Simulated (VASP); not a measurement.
# B3Pd (P6_3/mmc) in VASP: further runs

Runs on B3Pd. Level: PBE. Tasks: relaxation of cell and atoms.

Program: VASP 6.6.1. These are calculated values, not measurements. Logs are shortened: lines on timing, memory, paths and dates and some standing lists are left out, and cuts for length are marked.

## Step 1: The cell of the first run

It takes space group P6_3/mmc (No. 194, hexagonal). Conventional cell: a = 3.995 Å, b = 3.995 Å, c = 7.084 Å, α = 90.00°, β = 90.00°, γ = 120.00°. Within 3.0 Å of B (site symmetry -6m2) lie 3 Pd at 2.31 Å and 6 B at 2.59 Å. B (site symmetry 3m) has 4 Pd at 2.36 to 2.59 Å and 7 B at 2.37 to 2.59 Å within 3.1 Å. Pd (site symmetry -6m2) has 11 B at 2.31 to 2.59 Å within 3.0 Å.

The cell was generated, and may not be a known phase.

## Step 2: Relaxation of cell and atoms, PBE

INCAR

```
PREC = Accurate
ENCUT = 500
EDIFF = 1E-7
ISMEAR = 0
SIGMA = 0.2
LREAL = F
LASPH = T
NELM = 120
ALGO = Normal
ISIF = 3
LWAVE = F
LCHARG = F
GGA = PE
IBRION = 2
NSW = 36
EDIFFG = -0.08
GGA_COMPAT = F
NELMIN = 4
```

KPOINTS

```
regular mesh
0
Gamma
  5 5 3
```

POSCAR

```
B3Pd
1.0
    3.9951038400      0.0000000000      0.0000000000
   -1.9975519200      3.4598614200      0.0000000000
    0.0000000000      0.0000000000      7.0844993800
B Pd
6 2
Direct
    0.0000000000      0.0000000000      0.2500000000
    0.0000000000      0.0000000000      0.7500000000
    0.3333333300      0.6666666700      0.5830000000
    0.6666666700      0.3333333300      0.0830000000
    0.3333333300      0.6666666700      0.9170000000
    0.6666666700      0.3333333300      0.4170000000
    0.3333333300      0.6666666700      0.2500000000
    0.6666666700      0.3333333300      0.7500000000
```

Potentials or basis: VASP PAW PBE potentials, release 64 (B, Pd).

Started as:

```sh
$ cat potpaw_PBE.64/B/POTCAR potpaw_PBE.64/Pd/POTCAR > POTCAR
$ mpirun -np 1 vasp_std > vasp.out
```

OUTCAR:

```text
PREC = Accurate
   ENCUT = 500
   EDIFF = 1E-7
   ISMEAR = 0
   LREAL = F
   LASPH = T
   NELM = 120
   ISIF = 3
   GGA = PE
   IBRION = 2
   NSW = 36
   EDIFFG = -0.08
   NELMIN = 4

 ion  position               nearest neighbor table
   1  0.000  0.000  0.250-   7 2.31   7 2.31   7 2.31
   2  0.000  0.000  0.750-   8 2.31   8 2.31   8 2.31
   3  0.333  0.667  0.583-   7 2.36   8 2.59   8 2.59   8 2.59
   4  0.667  0.333  0.083-   8 2.36   7 2.59   7 2.59   7 2.59
   5  0.333  0.667  0.917-   7 2.36   8 2.59   8 2.59   8 2.59
   6  0.667  0.333  0.417-   8 2.36   7 2.59   7 2.59   7 2.59
   7  0.333  0.667  0.250-   1 2.31   1 2.31   1 2.31   5 2.36   3 2.36   4 2.59   6 2.59   4 2.59
                             6 2.59   6 2.59   4 2.59
   8  0.667  0.333  0.750-   2 2.31   2 2.31   2 2.31   6 2.36   4 2.36   5 2.59   3 2.59   5 2.59
                             3 2.59   3 2.59   5 2.59

  LATTYP: Found a hexagonal cell.
 ALAT       =     3.9951038400
 C/A-ratio  =     1.7732954295

  Lattice vectors:

 A1 = (   3.9951038400,   0.0000000000,   0.0000000000)
 A2 = (  -1.9975519200,   3.4598614200,   0.0000000000)
 A3 = (   0.0000000000,   0.0000000000,   7.0844993800)

Analysis of symmetry for initial positions (statically):
=====================================================================
 Subroutine PRICEL returns:
 Original cell was already a primitive cell.

 Routine SETGRP: Setting up the symmetry group for a
 hexagonal supercell.

 Subroutine GETGRP returns: Found 24 space group operations
 (whereof 12 operations were pure point group operations)
 out of a pool of 24 trial point group operations.

The static configuration has the point symmetry D_3d.
 The point group associated with its full space group is D_6h.

Analysis of symmetry for dynamics (positions and initial velocities):
=====================================================================
 Subroutine PRICEL returns:
 Original cell was already a primitive cell.

 Routine SETGRP: Setting up the symmetry group for a
 hexagonal supercell.

 Subroutine GETGRP returns: Found 24 space group operations
 (whereof 12 operations were pure point group operations)
 out of a pool of 24 trial point group operations.

The dynamic configuration has the point symmetry D_3d.
 The point group associated with its full space group is D_6h.

 Subroutine INISYM returns: Found 24 space group operations
 (whereof 12 operations are pure point group operations),
 and found     1 'primitive' translations

----------------------------------------------------------------------------------------

                                     Primitive cell

  volume of cell :      97.9255

  direct lattice vectors                    reciprocal lattice vectors
     3.995103840  0.000000000  0.000000000     0.250306385  0.144514459  0.000000000
    -1.997551920  3.459861420  0.000000000     0.000000000  0.289028917  0.000000000
     0.000000000  0.000000000  7.084499380     0.000000000  0.000000000  0.141153234

  length of vectors
     3.995103840  3.995103843  7.084499380     0.289028917  0.289028917  0.141153234

  position of ions in fractional coordinates (direct lattice)
     0.000000000  0.000000000  0.250000000
     0.000000000  0.000000000  0.750000000
     0.333333330  0.666666670  0.583000000
     0.666666670  0.333333330  0.083000000
     0.333333330  0.666666670  0.917000000
     0.666666670  0.333333330  0.417000000
     0.333333330  0.666666670  0.250000000
     0.666666670  0.333333330  0.750000000

  ion indices of the primitive-cell ions
   primitive index   ion index
                 1           1
                 2           2
                 3           3
                 4           4
                 5           5
                 6           6
                 7           7
                 8           8

----------------------------------------------------------------------------------------

 KPOINTS: regular mesh

Automatic generation of k-mesh.
 Grid dimensions read from file:
 generate k-points for:    5    5    3

 Generating k-lattice:

  Cartesian coordinates                     Fractional coordinates (reciprocal lattice)
     0.050061277  0.028902892  0.000000000     0.200000000  0.000000000  0.000000000
     0.000000000  0.057805783  0.000000000     0.000000000  0.200000000  0.000000000
     0.000000000  0.000000000  0.047051078     0.000000000  0.000000000  0.333333333

  Length of vectors
     0.057805783  0.057805783  0.047051078

  Shift w.r.t. Gamma in fractional coordinates (k-lattice)
     0.000000000  0.000000000  0.000000000

 Subroutine IBZKPT returns following result:
 ===========================================

 Found     10 irreducible k-points:

 Following reciprocal coordinates:
            Coordinates               Weight
  0.000000  0.000000  0.000000      1.000000
  0.200000 -0.000000  0.000000      6.000000
  0.400000  0.000000  0.000000      6.000000
  0.200000  0.200000  0.000000      6.000000
  0.400000  0.200000  0.000000      6.000000
  0.000000  0.000000  0.333333      2.000000
  0.200000 -0.000000  0.333333     12.000000
  0.400000  0.000000  0.333333     12.000000
  0.200000  0.200000  0.333333     12.000000
  0.400000  0.200000  0.333333     12.000000
   k-points           NKPTS =     10   k-points in BZ     NKDIM =     10   number of bands    NBANDS=     24
   number of dos      NEDOS =    301   number of ions     NIONS =      8
   total plane-waves  NPLWV =  48600
   dimension x,y,z NGX =    30 NGY =   30 NGZ =   54
   dimension x,y,z NGXF=    60 NGYF=   60 NGZF=  108
   ions per type =               6   2
   NGX,Y,Z   is equivalent  to a cutoff of  12.48, 12.48, 12.67 a.u.
   NGXF,Y,Z  is equivalent  to a cutoff of  24.97, 24.97, 25.34 a.u.
 SYSTEM =  unknown system
   PREC   = accura    normal or accurate (medium, high low for compatibility)
   ISTART =      0    job   : 0-new  1-cont  2-samecut
   ICHARG =      2    charge: 1-file 2-atom 10-const
   ISPIN  =      1    spin polarized calculation?
   LNONCOLLINEAR =      F non collinear calculations
   LSORBIT =      F    spin-orbit coupling
   LASPH  =      T    aspherical Exc in radial PAW
   ENCUT  =  500.0 eV  36.75 Ry    6.06 a.u.   7.28  7.28 12.92*2*pi/ulx,y,z
   NELM   =    120;   NELMIN=  4; NELMDL= -5     # of ELM steps
   EDIFF  = 0.1E-06   stopping-criterion for ELM
   LREAL  =      F    real-space projection
   EDIFFG = -.8E-01   stopping-criterion for IOM
   NSW    =     36    number of steps for IOM
   IBRION =      2    ionic relax: 0-MD 1-quasi-New 2-CG
   NFREE  =      1    steps in history (QN), initial steepest desc. (CG)
   ISIF   =      3    stress and relaxation
   ISYM   =      2    0-nonsym 1-usesym 2-fastsym
   POTIM  = 0.5000    time-step for ionic-motion
   TEBEG  =    0.0;   TEEND  =   0.0 temperature during run
   PSTRESS=    0.0 pullay stress
   NELECT =      38.0000    total number of electrons
   NUPDOWN=      -1.0000    fix difference up-down
   EMIN   =  10.00;   EMAX   =-10.00  energy-range for DOS
   EFERMI =   0.00;   METHOD = LEGACY
   ISMEAR =     0;   SIGMA  =   0.20  broadening in eV -4-tet -1-fermi 0-gaus
   EFERMI_NEDOS =   21; number of points for ismear=-14 and -15
   IALGO  =     38    algorithm
   IMIX   =      4    mixing-type and parameters
     AMIX     =   0.40;   BMIX     =  1.00
     AMIX_MAG =   1.60;   BMIX_MAG =  1.00
  volume/ion in A,a.u.               =      12.24        82.60
  Fermi-wavevector in a.u.,A,eV,Ry     =   1.194091  2.256505 19.399908  1.425853
  Thomas-Fermi vector in A             =   2.330089
   LORBIT       =      0    0 simple, 1 ext, 2 COOP (PROOUT), +10 PAW based schemes
   GGA     = PE    functional components
   LHFCALC =     F    Hartree Fock is set to
   AEXX    =    0.0000 exact exchange contribution
   IVDW    =     0    specifies the selected vdW correction
   LEPSILON=     F    determine dielectric tensor
   LRPA    =     F    only Hartree local field effects (RPA)
 conjugate gradient relaxation of ions
 non-spin polarized calculation
 Gauss-broadening in eV      SIGMA  =   0.20
  energy-cutoff  :      500.00
  volume of cell :       97.93
 maximum number of plane-waves:      2522
 NGX is ok and might be reduce to    30

--------------------------------------- Ionic step        1  -------------------------------------------

 number of electron      38.0000002 magnetization

 Free energy of the ion-electron system (eV)
  ---------------------------------------------------
  ext. energy  EPLUGINS =         0.00000000
  ---------------------------------------------------
  free energy    TOTEN  =       -38.01167283 eV

  energy without entropy =      -37.90821445  energy(sigma->0) =      -37.95994364

------------------------ aborting loop because EDIFF is reached ----------------------------------------

  FORCE on cell =-STRESS in cart. coord.  units (eV):
  Direction    XX          YY          ZZ          XY          YZ          ZX
  --------------------------------------------------------------------------------------
  -------------------------------------------------------------------------------------
  Total      -14.9717908    -14.9717908    -17.0293251      0.0000000      0.0000000      0.0000000
  in kB     -244.9561738   -244.9561743   -278.6198649      0.0000000      0.0000000      0.0000000
  external PRESSURE =    -256.1774043 kB  Pullay stress =       0.0000000 kB
[... 107 lines left out ...]
  FREE ENERGIE OF THE ION-ELECTRON SYSTEM (eV)
  ---------------------------------------------------
  free  energy   TOTEN  =       -40.4207297623 eV

  energy  without entropy=      -40.3638822256  energy(sigma->0) =      -40.39230599

[... ionic steps 4 to 9 ...]

--------------------------------------- Ionic step       10  -------------------------------------------

 number of electron      38.0000007 magnetization

------------------------ aborting loop because EDIFF is reached ----------------------------------------

  FORCE on cell =-STRESS in cart. coord.  units (eV):
  Direction    XX          YY          ZZ          XY          YZ          ZX
  --------------------------------------------------------------------------------------
  -------------------------------------------------------------------------------------
  Total        0.3455991      0.3455991     -0.6702061      0.0000000     -0.0000000      0.0000000
  in kB        7.1449298      7.1449298    -13.8558668      0.0000000     -0.0000000      0.0000000
  external PRESSURE =       0.1446643 kB  Pullay stress =       0.0000000 kB
[... 69 lines left out ...]
  energy  without entropy=      -41.4351635846  energy(sigma->0) =      -41.46447211

--------------------------------------- Ionic step       12  -------------------------------------------

 number of electron      38.0000006 magnetization

 Free energy of the ion-electron system (eV)
  ---------------------------------------------------
  ext. energy  EPLUGINS =         0.00000000
  ---------------------------------------------------
  free energy    TOTEN  =       -41.49539910 eV

  energy without entropy =      -41.43525741  energy(sigma->0) =      -41.46532825

 E-fermi :   8.5034     XC(G=0): -12.1985

 val. band max:        8.4778384021   @ k =   0.4000   0.2000   0.3333
 cond. band min:       8.5644889780   @ k =   0.4000   0.0000   0.0000
 fundamental gap:      0.0866505759
 Fermi energy:         8.5034358079

 k-point     1 :       0.0000    0.0000    0.0000
  band No.  band energies     occupation
      1      -5.2701      2.00000
      2      -3.4135      2.00000
      3      -0.1726      2.00000
      4       1.0659      2.00000
      5       1.1865      2.00000
      6       1.1865      2.00000
[... 294 lines left out ...]
  FREE ENERGIE OF THE ION-ELECTRON SYSTEM (eV)
  ---------------------------------------------------
  free  energy   TOTEN  =       -41.4953991018 eV

  energy  without entropy=      -41.4352574058  energy(sigma->0) =      -41.46532825

 reached required accuracy - stopping structural energy minimisation
```

It took 6.6 min on 1 thread of Intel Xeon (Emerald Rapids), shared host; peak memory 0.23 GiB.

What came out:

* Free energy: -41.4954 eV
* Relaxed volume: 9.69 Å³/atom
* Relaxed cell: a = 3.866 Å, b = 3.866 Å, c = 5.992 Å, α = 90.00°, β = 90.00°, γ = 120.00°
* Space group after relaxing (to 0.1 Å): P6_3/mmc (No. 194)
* Energy gained by relaxing: 435.5 meV/atom
* Ionic steps: 12
* Pressure after relaxing: 0.1 GPa
* Largest force after relaxing: 0.011 eV/Å
* Band gap on the k mesh: zero (bands 19 and 20 overlap by 1.95 eV)

Forces on the atoms (eV/Å):
```
B    0.000  0.000  0.000
B    0.000  0.000  0.000
B    0.000  0.000  0.011
B    0.000  0.000  0.011
B    0.000  0.000 -0.011
B    0.000  0.000 -0.011
Pd   0.000  0.000  0.000
Pd   0.000  0.000  0.000
```

Stress tensor (GPa, compression positive):
```
 0.46  0.00  0.00
 0.00  0.46  0.00
 0.00  0.00 -0.77
```

The path:
```
step  energy change (eV)  largest force (eV/Å)  pressure (GPa)  volume (Å³)
   1              0.0000                0.5743          -25.62        97.93
   2             -2.3440                1.2337            9.21        72.72
   3             -2.4091                1.1608            1.57        75.39
   4             -2.8426                1.2954            4.77        74.27
   5             -3.2122                0.7961           15.82        72.03
   6             -3.2210                0.7342           10.19        72.95
   7             -3.2656                0.2218           12.36        72.55
   8             -3.4167                0.9003            5.66        75.65
   9             -3.4174                0.8255            5.95        75.47
  10             -3.4821                0.0039            0.01        77.50
  11             -3.4821                0.0004           -0.02        77.51
  12             -3.4837                0.0106            0.05        77.55
```

Final structure:
```
CELL_PARAMETERS angstrom
3.86563 0.00000 0.00000
-1.93282 3.34774 0.00000
0.00000 0.00000 5.99245
ATOMIC_POSITIONS crystal
B 0.00000 0.00000 0.25000
B 0.00000 0.00000 0.75000
B 0.33333 0.66667 0.61059
B 0.66667 0.33333 0.11059
B 0.33333 0.66667 0.88941
B 0.66667 0.33333 0.38941
Pd 0.33333 0.66667 0.25000
Pd 0.66667 0.33333 0.75000
```

Caveat: the k points lie up to 0.38 Å⁻¹ apart in the final cell, too coarse for converged energies and pressures of a metal; the volume moved by over 15 % at a fixed basis, so the end points are rough.

## Step 3: Relaxation of cell and atoms, PBE

This run uses another cell than the first one, of 8.73 Å³/atom.

INCAR

```
ALGO     = Normal         # electronic algorithm
EDIFF    = 1E-7           # SCF threshold, eV
EDIFFG   = -0.08          # ionic threshold
ENCUT    = 500            # plane-wave cutoff, eV
GGA      = PE             # functional
GGA_COMPAT= F            
IBRION   = 2              # ionic algorithm
ISIF     = 3              # what is computed and relaxed
ISMEAR   = 0              # smearing method
LASPH    = T              # aspherical terms in the spheres
LCHARG   = F              # write CHGCAR
LREAL    = F              # projectors in reciprocal space
LWAVE    = F              # write WAVECAR
NELM     = 120            # most SCF steps
NELMIN   = 4            
NSW      = 36             # ionic steps
PREC     = Accurate       # precision mode
SIGMA    = 0.2            # smearing width, eV
```

KPOINTS

```
k-points
0
Gamma
  4 4 4
```

POSCAR

```
B3Pd
1.0
    4.6238254000      0.0000000000      0.0000000000
   -2.3119127000      4.0043502600      0.0000000000
    0.0000000000      0.0000000000      3.7727659500
B Pd
6 2
Direct
    0.8390504300      0.6781008500      0.2500000000
    0.1609495700      0.8390504300      0.7500000000
    0.6781008500      0.8390504300      0.7500000000
    0.3218991500      0.1609495700      0.2500000000
    0.8390504300      0.1609495700      0.2500000000
    0.1609495700      0.3218991500      0.7500000000
    0.3333333300      0.6666666700      0.2500000000
    0.6666666700      0.3333333300      0.7500000000
```

Potentials or basis: VASP PAW PBE potentials, release 64 (B, Pd).

Started as:

```sh
$ cat potpaw_PBE.64/B/POTCAR potpaw_PBE.64/Pd/POTCAR > POTCAR
$ mpirun -np 1 vasp_std > vasp.out
```

Wall time 8.7 min (1 thread of Intel Xeon (Emerald Rapids), shared host); peak memory 0.2 GiB.

Results (log left out):

* Free energy: -44.7587 eV
* Relaxed volume: 8.85 Å³/atom
* Relaxed cell: a = 5.187 Å, b = 5.187 Å, c = 3.038 Å, α = 90.00°, β = 90.00°, γ = 120.00°
* Space group after relaxing (to 0.1 Å): P6_3/mmc (No. 194)
* Energy gained by relaxing: 617.1 meV/atom
* Ionic steps: 20
* Pressure after relaxing: 0.2 GPa
* Largest force after relaxing: 0.059 eV/Å
* Band gap on the k mesh: zero (bands 19 and 20 overlap by 1.99 eV)

Forces on the atoms (eV/Å):
```
B    0.000 -0.059  0.000
B    0.051 -0.029  0.000
B   -0.051 -0.029  0.000
B    0.051  0.029  0.000
B   -0.051  0.029  0.000
B    0.000  0.059  0.000
Pd   0.000  0.000  0.000
Pd   0.000  0.000  0.000
```

Stress tensor (GPa, compression positive):
```
 0.51  0.00  0.00
 0.00  0.51  0.00
 0.00  0.00 -0.56
```

The path:
| step | energy change (eV) | largest force (eV/Å) | pressure (GPa) | volume (Å³) |
| --- | --- | --- | --- | --- |
| 1 | 0.0000 | 1.8668 | 2.82 | 69.85 |
| 2 | -1.1974 | 2.6676 | -7.88 | 71.42 |
| 3 | -3.1901 | 1.9781 | -5.55 | 76.26 |
| 4 | -3.2759 | 1.6989 | -13.43 | 74.02 |
| 5 | -3.5511 | 0.5714 | -11.74 | 74.92 |
| 6 | -3.5630 | 0.2139 | -11.01 | 75.14 |
| 7 | -2.3685 | 5.3755 | 28.93 | 66.59 |
| 8 | -3.6785 | 0.7083 | -3.67 | 72.90 |
| 9 | -4.0225 | 0.2279 | 6.72 | 67.86 |
| 10 | -4.0232 | 0.2635 | 7.22 | 67.69 |
| 11 | -4.1991 | 0.7950 | 1.36 | 69.24 |
| 12 | -4.2975 | 0.2206 | -0.13 | 69.78 |
| 13 | -4.7106 | 0.0486 | -2.36 | 70.70 |
| 14 | -4.8242 | 0.0127 | -1.71 | 71.85 |
| 15 | -4.9125 | 0.2840 | -2.44 | 71.59 |
| 16 | -4.8624 | 0.1725 | -2.77 | 71.10 |
| 17 | -4.9230 | 0.2729 | -2.65 | 71.45 |
| 18 | -4.8466 | 0.4096 | 6.46 | 69.44 |
| 19 | -4.9343 | 0.1118 | -0.34 | 70.92 |
| 20 | -4.9367 | 0.0590 | 0.15 | 70.77 |

Final structure:
```
B Pd
1.0
     5.18678    0.00000    0.00000
    -2.59339    4.49188    0.00000
     0.00000    0.00000    3.03768
B Pd
6 2
Direct
  0.87972 0.75943 0.25000
  0.12028 0.87972 0.75000
  0.75943 0.87972 0.75000
  0.24057 0.12028 0.25000
  0.87972 0.12028 0.25000
  0.12028 0.24057 0.75000
  0.33333 0.66667 0.25000
  0.66667 0.33333 0.75000
```

Levels at points of the mesh, in eV from the Fermi level:
| k point | band 17 | band 18 | band 19 | band 20 | band 21 | band 22 |
| --- | --- | --- | --- | --- | --- | --- |
| (0.00, 0.00, 0.00) | -2.35 | -2.35 | 0.04 | 0.04 | 0.97 | 1.57 |
| (0.50, 0.00, 0.00) | -1.21 | -1.11 | -0.93 | -0.80 | 0.19 | 0.44 |
| (0.00, 0.00, 0.50) | -1.88 | -1.88 | 1.19 | 1.19 | 1.19 | 1.19 |
| (0.50, 0.00, 0.50) | -1.81 | -1.81 | 0.74 | 0.74 | 1.19 | 1.19 |

Caveat: the k points lie up to 0.52 Å⁻¹ apart in the final cell, too coarse for converged energies and pressures of a metal; a cell axis changed by over 15 % at a fixed basis, so the end point is rough; the relaxation stopped at a loose force limit of 0.08 eV/Å, so its end isn't a converged minimum.

The gap in the log of VASP goes by the Fermi energy; the results here count the filled bands.